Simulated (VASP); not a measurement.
## MnO: single point with HSE06

The system is MnO.

```
CELL_PARAMETERS angstrom
0.00000 2.43651 2.43651
2.43651 0.00000 2.43651
2.43651 2.43651 0.00000
ATOMIC_POSITIONS crystal
Mn 0.00000 0.00000 0.00000
O 0.25000 0.25000 0.25000
```

- Program: VASP 6.6.1
- Task: single point
- Functional: HSE06
- Potentials or basis: VASP PAW PBE potentials, release 64 (Mn_pv, O)
- Cutoff: 520 eV
- k mesh: 5 × 5 × 5
- Occupations: fermi-dirac, width 0.05 eV
- Spin: collinear spin, ferromagnetic start
- Starting moments: [4.0, 0.0] μB
- Dipole correction: no
- Grid for exact exchange (PRECFOCK): Normal
- Further INCAR settings: ALGO = Normal; EDIFF = 1e-07; NBANDS = 20
- Share of exact exchange: 0.25
- Screening parameter: 0.2079 1/Å

```
Pressure                                              : -5.4 GPa
Band gap on the k mesh                                : 0.41 eV
Net moment                                            : 5.00 μB per cell
Site moments                                          : Mn +4.57; O +0.14 μB
Valence electrons inside the program's atomic spheres : Mn 11.32; O 5.02
```

Levels at points of the mesh, in eV from the valence-band top:
Spin up:
```tsv
k point	band 9	band 10	band 11	band 12	band 13	band 14	band 15	band 16
(0.00, 0.00, 0.00)	-3.38	0.00	0.00	0.00	0.41	13.97	13.97	13.97
```
Spin down:
| k point | band 3 | band 4 | band 5 | band 6 | band 7 | band 8 | band 9 | band 10 | band 11 | band 12 |
| --- | --- | --- | --- | --- | --- | --- | --- | --- | --- | --- |
| (0.00, 0.00, 0.00) | -46.81 | -19.85 | -3.76 | -3.76 | -3.76 | 1.70 | 5.22 | 5.22 | 6.96 | 6.96 |

Run time: 70 min on 1 thread of Intel Xeon 8259CL (shared host), peak memory 0.28 GiB.

Caveat: the k points lie up to 0.45 Å⁻¹ apart; the PAW data sets were made with another functional, which shifts forces and pressure a little; a cell with one magnetic atom can't hold antiferromagnetic order, which such compounds often take.
